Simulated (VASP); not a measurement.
# TiSO in VASP: further runs

Aim: see how the results for TiSO move with the level of theory and the settings. Levels: HSE06, PBEsol, PBEsol+D3(BJ). Tasks: single point.

All numbers are computed with VASP 6.6.1; they aren't measurements. Logs are shortened: lines on timing, memory, paths and dates and some standing lists are left out, and cuts for length are marked.

## Step 1: The cell of the first run

The cell holds a slab with vacuum, 3 atoms: a = 3.167 Å, b = 3.167 Å, c = 29.536 Å, α = 90.00°, β = 90.00°, γ = 120.00°.

## Step 2: Single point, HSE06

Contents of POSCAR:

```
TiSO
1.0
    3.1667696418      0.0000000000      0.0000000000
   -1.5833848209      2.7425029577      0.0000000000
    0.0000000000      0.0000000000     29.5360470112
Ti O S
1 1 1
Direct
    0.0000000000      0.0000000000      0.3136102055
    0.3333333333      0.6666666667      0.3402049802
    0.6666666667      0.3333333333      0.2603220375
```

Contents of INCAR.step1:

```
SYSTEM = TiSO
PREC     = Accurate       ! precision mode
ENCUT    = 520            ! plane-wave cutoff, eV
EDIFF    = 1E-5           ! SCF threshold, eV
ISMEAR   = 0              ! smearing method
SIGMA    = 0.01           ! smearing width, eV
LREAL    = .FALSE.        ! projectors in reciprocal space
LASPH    = .TRUE.         ! aspherical terms in the spheres
NELM     = 120            ! most SCF steps
ALGO     = Normal         ! electronic algorithm
ISIF     = 2              ! what is computed and relaxed
LWAVE    = .TRUE.         ! write WAVECAR
LCHARG   = .FALSE.        ! write CHGCAR
LDIPOL   = .TRUE.       
IDIPOL   = 3            
DIPOL    = 0.5 0.5 0.305
NBANDS   = 19             ! bands
GGA      = PE             ! functional
GGA_COMPAT= .FALSE.      
NELMDL   = -8
```

Contents of INCAR.step2:

```
SYSTEM = TiSO
PREC     = Accurate       ! precision mode
ENCUT    = 520            ! plane-wave cutoff, eV
EDIFF    = 1E-6           ! SCF threshold, eV
ISMEAR   = 0              ! smearing method
SIGMA    = 0.01           ! smearing width, eV
LREAL    = .FALSE.        ! projectors in reciprocal space
LASPH    = .TRUE.         ! aspherical terms in the spheres
NELM     = 120            ! most SCF steps
ALGO     = Normal         ! electronic algorithm
ISIF     = 2              ! what is computed and relaxed
LWAVE    = .FALSE.        ! write WAVECAR
LCHARG   = .FALSE.        ! write CHGCAR
LDIPOL   = .TRUE.       
IDIPOL   = 3            
DIPOL    = 0.5 0.5 0.305
GGA      = PE             ! functional
LHFCALC  = .TRUE.         ! exact exchange
HFSCREEN = 0.2079         ! screening, 1/A
PRECFOCK = Normal       
NBANDS   = 19             ! bands
ISTART   = 1            
GGA_COMPAT= .FALSE.
```

Contents of KPOINTS:

```
Automatic mesh
0
G
  6 6 1
  0 0 0
```

Potentials or basis: VASP PAW PBE potentials, release 64 (Ti_sv, O, S).

Started as:

```
> cat potpaw_PBE.64/Ti_sv/POTCAR potpaw_PBE.64/O/POTCAR potpaw_PBE.64/S/POTCAR > POTCAR
> cp INCAR.step1 INCAR
> mpirun -np 1 vasp_std > vasp.out
> cp INCAR.step2 INCAR
> mpirun -np 1 vasp_std > vasp.out
```

OUTCAR:

```text
SYSTEM = TiSO
   PREC = Accurate
   ENCUT = 520
   EDIFF = 1E-6
   ISMEAR = 0
   LREAL = .FALSE.
   LASPH = .TRUE.
   NELM = 120
   ISIF = 2
   GGA = PE
   LHFCALC = .TRUE.
   HFSCREEN = 0.2079
   PRECFOCK = Normal
   ISTART = 1

 ion  position               nearest neighbor table
   1  0.000  0.000  0.314-   2 1.99   2 1.99   2 1.99   3 2.41   3 2.41   3 2.41
   2  0.333  0.667  0.340-   1 1.99   1 1.99   1 1.99
   3  0.667  0.333  0.260-   1 2.41   1 2.41   1 2.41

  LATTYP: Found a hexagonal cell.
 ALAT       =     3.1667696418
 C/A-ratio  =     9.3268694449

  Lattice vectors:

 A1 = (   3.1667696418,   0.0000000000,   0.0000000000)
 A2 = (  -1.5833848209,   2.7425029577,   0.0000000000)
 A3 = (   0.0000000000,   0.0000000000,  29.5360470112)

Analysis of symmetry for initial positions (statically):
=====================================================================
 Subroutine PRICEL returns:
 Original cell was already a primitive cell.

 Routine SETGRP: Setting up the symmetry group for a
 hexagonal supercell.

 Subroutine GETGRP returns: Found  6 space group operations
 (whereof  6 operations were pure point group operations)
 out of a pool of 24 trial point group operations.

The static configuration has the point symmetry C_3v.

Analysis of symmetry for dynamics (positions and initial velocities):
=====================================================================
 Subroutine PRICEL returns:
 Original cell was already a primitive cell.

 Routine SETGRP: Setting up the symmetry group for a
 hexagonal supercell.

 Subroutine GETGRP returns: Found  6 space group operations
 (whereof  6 operations were pure point group operations)
 out of a pool of 24 trial point group operations.

The dynamic configuration has the point symmetry C_3v.

 Subroutine INISYM returns: Found  6 space group operations
 (whereof  6 operations are pure point group operations),
 and found     1 'primitive' translations

----------------------------------------------------------------------------------------

                                     Primitive cell

  volume of cell :     256.5169

  direct lattice vectors                    reciprocal lattice vectors
     3.166769642  0.000000000  0.000000000     0.315779205  0.182315209  0.000000000
    -1.583384821  2.742502958  0.000000000     0.000000000  0.364630418  0.000000000
     0.000000000  0.000000000 29.536047011     0.000000000  0.000000000  0.033856934

  length of vectors
     3.166769642  3.166769642 29.536047011     0.364630418  0.364630418  0.033856934

  position of ions in fractional coordinates (direct lattice)
     0.000000000  0.000000000  0.313610205
     0.333333333  0.666666667  0.340204980
     0.666666667  0.333333333  0.260322038

  ion indices of the primitive-cell ions
   primitive index   ion index
                 1           1
                 2           2
                 3           3

----------------------------------------------------------------------------------------

 KPOINTS: Automatic mesh

Automatic generation of k-mesh.
 Grid dimensions read from file:
 generate k-points for:    6    6    1

 Generating k-lattice:

  Cartesian coordinates                     Fractional coordinates (reciprocal lattice)
     0.052629868  0.030385868  0.000000000     0.166666667  0.000000000  0.000000000
     0.000000000  0.060771736  0.000000000     0.000000000  0.166666667  0.000000000
     0.000000000  0.000000000  0.033856934     0.000000000  0.000000000  1.000000000

  Length of vectors
     0.060771736  0.060771736  0.033856934

  Shift w.r.t. Gamma in fractional coordinates (k-lattice)
     0.000000000  0.000000000  0.000000000

 Subroutine IBZKPT returns following result:
 ===========================================

 Found      7 irreducible k-points:

 Following reciprocal coordinates:
            Coordinates               Weight
  0.000000  0.000000  0.000000      1.000000
  0.166667  0.000000  0.000000      6.000000
  0.333333 -0.000000  0.000000      6.000000
  0.500000  0.000000  0.000000      3.000000
  0.166667  0.166667  0.000000      6.000000
  0.333333  0.166667  0.000000     12.000000
  0.333333  0.333333  0.000000      2.000000
   k-points           NKPTS =      7   k-points in BZ     NKDIM =     36   number of bands    NBANDS=     19
   number of dos      NEDOS =    301   number of ions     NIONS =      3
   total plane-waves  NPLWV = 129024
   dimension x,y,z NGX =    24 NGY =   24 NGZ =  224
   dimension x,y,z NGXF=    48 NGYF=   48 NGZF=  448
   ions per type =               1   1   1
   NGX,Y,Z   is equivalent  to a cutoff of  12.60, 12.60, 12.61 a.u.
   NGXF,Y,Z  is equivalent  to a cutoff of  25.20, 25.20, 25.22 a.u.
 SYSTEM =  TiSO
   PREC   = accura    normal or accurate (medium, high low for compatibility)
   ISTART =      1    job   : 0-new  1-cont  2-samecut
   ICHARG =      0    charge: 1-file 2-atom 10-const
   ISPIN  =      1    spin polarized calculation?
   LNONCOLLINEAR =      F non collinear calculations
   LSORBIT =      F    spin-orbit coupling
   LASPH  =      T    aspherical Exc in radial PAW
   ENCUT  =  520.0 eV  38.22 Ry    6.18 a.u.   5.89  5.89 54.92*2*pi/ulx,y,z
   NELM   =    120;   NELMIN=  2; NELMDL=  0     # of ELM steps
   EDIFF  = 0.1E-05   stopping-criterion for ELM
   LREAL  =      F    real-space projection
   EDIFFG = 0.1E-04   stopping-criterion for IOM
   NSW    =      0    number of steps for IOM
   IBRION =     -1    ionic relax: 0-MD 1-quasi-New 2-CG
   NFREE  =      0    steps in history (QN), initial steepest desc. (CG)
   ISIF   =      2    stress and relaxation
   ISYM   =      3    0-nonsym 1-usesym 2-fastsym
   POTIM  = 0.5000    time-step for ionic-motion
   TEBEG  =    0.0;   TEEND  =   0.0 temperature during run
   PSTRESS=    0.0 pullay stress
   NELECT =      24.0000    total number of electrons
   NUPDOWN=      -1.0000    fix difference up-down
   EMIN   =  10.00;   EMAX   =-10.00  energy-range for DOS
   EFERMI =   0.00;   METHOD = LEGACY
   ISMEAR =     0;   SIGMA  =   0.01  broadening in eV -4-tet -1-fermi 0-gaus
   EFERMI_NEDOS =   21; number of points for ismear=-14 and -15
   IALGO  =     38    algorithm
   IMIX   =      1    mixing-type and parameters
     AMIX     =   0.40;   BMIX     =  1.00
     AMIX_MAG =   1.60;   BMIX_MAG =  1.00
  volume/ion in A,a.u.               =      85.51       577.02
  Fermi-wavevector in a.u.,A,eV,Ry     =   0.743202  1.404447  7.515158  0.552349
  Thomas-Fermi vector in A             =   1.838261
   LORBIT       =      0    0 simple, 1 ext, 2 COOP (PROOUT), +10 PAW based schemes
   GGA     = PE    functional components
   LHFCALC =     T    Hartree Fock is set to
   PRECFOCK=normal    Normal, Fast or Accurate (Low or Medium for compatibility)
   ENCUT4O =  -1.0   cutoff for four orbital integrals eV
   NKREDX  =     1    reduce k-point grid by
   NKREDY  =     1    reduce k-point grid by
   NKREDZ  =     1    reduce k-point grid by
   AEXX    =    0.2500 exact exchange contribution
   HFSCREEN=    0.2079 screening length (either q_TF or 0.3 A-1)
   HFSCREENC=   0.2079 screening length for correlation (either q_TF or 0.3 A-1)
   ENCUTFOCK=  -1.0 apply spherical cutoff to Coloumb kernel
   IVDW    =     0    specifies the selected vdW correction
   LEPSILON=     F    determine dielectric tensor
   LRPA    =     F    only Hartree local field effects (RPA)
 non-spin polarized calculation
 Gauss-broadening in eV      SIGMA  =   0.01
  energy-cutoff  :      520.00
  volume of cell :      256.52
 maximum number of plane-waves:      6940
 NGX is ok and might be reduce to    24
  NGX = 18; NGY = 18; NGZ =168

 number of electron      24.0000004 magnetization

 dipolmoment           0.000000      0.000000     -0.048286 electrons x Angstroem

 Free energy of the ion-electron system (eV)
  ---------------------------------------------------
  ext. energy  EPLUGINS =         0.00000000
  ---------------------------------------------------
  free energy    TOTEN  =       -28.33919317 eV

  energy without entropy =      -28.33919317  energy(sigma->0) =      -28.33919317

 E-fermi :  -3.5504     XC(G=0):  -1.7748

 val. band max:       -3.7301487955   @ k =   0.0000   0.0000   0.0000
 cond. band min:      -2.2958643996   @ k =   0.0000   0.0000   0.0000
 fundamental gap:      1.4342843959
 Fermi energy:        -3.5503886627

 k-point     1 :       0.0000    0.0000    0.0000
  band No.  band energies     occupation
      1     -66.6806      2.00000
      2     -41.2405      2.00000
      3     -41.1447      2.00000
      4     -41.1447      2.00000
      5     -25.3161      2.00000
      6     -18.5378      2.00000
[... 11 lines left out ...]
     18       1.4446      0.00000
     19       1.6728      0.00000

 k-point     2 :       0.1667    0.0000    0.0000
  band No.  band energies     occupation
      1     -66.6713      2.00000
      2     -41.2496      2.00000
      3     -41.2131      2.00000
      4     -41.1637      2.00000
      5     -25.1798      2.00000
      6     -18.2626      2.00000
[... 11 lines left out ...]
     18       1.5455      0.00000
     19       2.2504      0.00000

 k-point     3 :       0.3333   -0.0000    0.0000
  band No.  band energies     occupation
      1     -66.6528      2.00000
      2     -41.4257      2.00000
      3     -41.2014      2.00000
      4     -41.1871      2.00000
      5     -24.9403      2.00000
      6     -17.5216      2.00000
[... 11 lines left out ...]
     18       2.9816      0.00000
     19       3.8939      0.00000

 k-point     4 :       0.5000    0.0000    0.0000
  band No.  band energies     occupation
      1     -66.6435      2.00000
      2     -41.5149      2.00000
      3     -41.2202      2.00000
      4     -41.1707      2.00000
      5     -24.8380      2.00000
      6     -16.9844      2.00000
[... 11 lines left out ...]
     18       4.1244      0.00000
     19       4.7439      0.00000

 k-point     5 :       0.1667    0.1667    0.0000
  band No.  band energies     occupation
      1     -66.6575      2.00000
      2     -41.3638      2.00000
      3     -41.2114      2.00000
      4     -41.1933      2.00000
      5     -24.9947      2.00000
      6     -17.7430      2.00000
[... 11 lines left out ...]
     18       2.5790      0.00000
     19       3.3662      0.00000

 k-point     6 :       0.3333    0.1667    0.0000
  band No.  band energies     occupation
      1     -66.6435      2.00000
      2     -41.4702      2.00000
      3     -41.2667      2.00000
      4     -41.1709      2.00000
      5     -24.8336      2.00000
      6     -17.0153      2.00000
[... 11 lines left out ...]
     18       4.4494      0.00000
     19       5.1111      0.00000

 k-point     7 :       0.3333    0.3333    0.0000
  band No.  band energies     occupation
      1     -66.6389      2.00000
      2     -41.4394      2.00000
      3     -41.3528      2.00000
      4     -41.1632      2.00000
      5     -24.7815      2.00000
      6     -16.7248      2.00000
[... 11 lines left out ...]
     18       5.7528      0.00000
     19       6.3938      0.00000

------------------------ aborting loop because EDIFF is reached ----------------------------------------

 vacuum level on the upper side and lower side of the slab       (xc-potential included)        -0.493         0.495

  FORCE on cell =-STRESS in cart. coord.  units (eV):
  Direction    XX          YY          ZZ          XY          YZ          ZX
  --------------------------------------------------------------------------------------
  -------------------------------------------------------------------------------------
  Total       -0.4476780     -0.4476780     -0.6561223      0.0000000      0.0000000      0.0000000
  in kB       -2.7961497     -2.7961497     -4.0980705      0.0000000      0.0000000      0.0000000
  external PRESSURE =      -3.2301233 kB  Pullay stress =       0.0000000 kB

 VOLUME and BASIS-vectors are now :
 -----------------------------------------------------------------------------
  energy-cutoff  :      520.00
  volume of cell :      256.52
      direct lattice vectors                 reciprocal lattice vectors
     3.166769642  0.000000000  0.000000000     0.315779205  0.182315209  0.000000000
    -1.583384821  2.742502958  0.000000000     0.000000000  0.364630418  0.000000000
     0.000000000  0.000000000 29.536047011     0.000000000  0.000000000  0.033856934

 POSITION                                       TOTAL-FORCE (eV/Angst)
 -----------------------------------------------------------------------------------
      0.00000      0.00000      9.26281         0.000000      0.000000     -0.202926
     -0.00000      1.82834     10.04831        -0.000000      0.000000     -0.119203
      1.58338      0.91417      7.68888         0.000000     -0.000000      0.322129
 -----------------------------------------------------------------------------------
    total drift:                               -0.000000      0.000000     -0.000152

  FREE ENERGIE OF THE ION-ELECTRON SYSTEM (eV)
  ---------------------------------------------------
  free  energy   TOTEN  =       -28.3391931677 eV

  energy  without entropy=      -28.3391931677  energy(sigma->0) =      -28.33919317

 vacuum level on the upper side and lower side of the slab         1.460         2.467
```

Run time: 55 min. Hardware: 1 thread of Intel Xeon 8259CL, shared host; peak memory 0.52 GiB.

What came out:

* Free energy: -28.3392 eV
* Largest force: 0.322 eV/Å
* Band gap on the k mesh: 1.43 eV

Forces in eV/Å, atoms in the order of the input:
```
Ti   0.000  0.000 -0.203
O    0.000  0.000 -0.119
S    0.000  0.000  0.322
```

Caveat: the PAW data sets were made with another functional, which shifts forces and pressure a little.

(Part 1 of 2 ends here.)
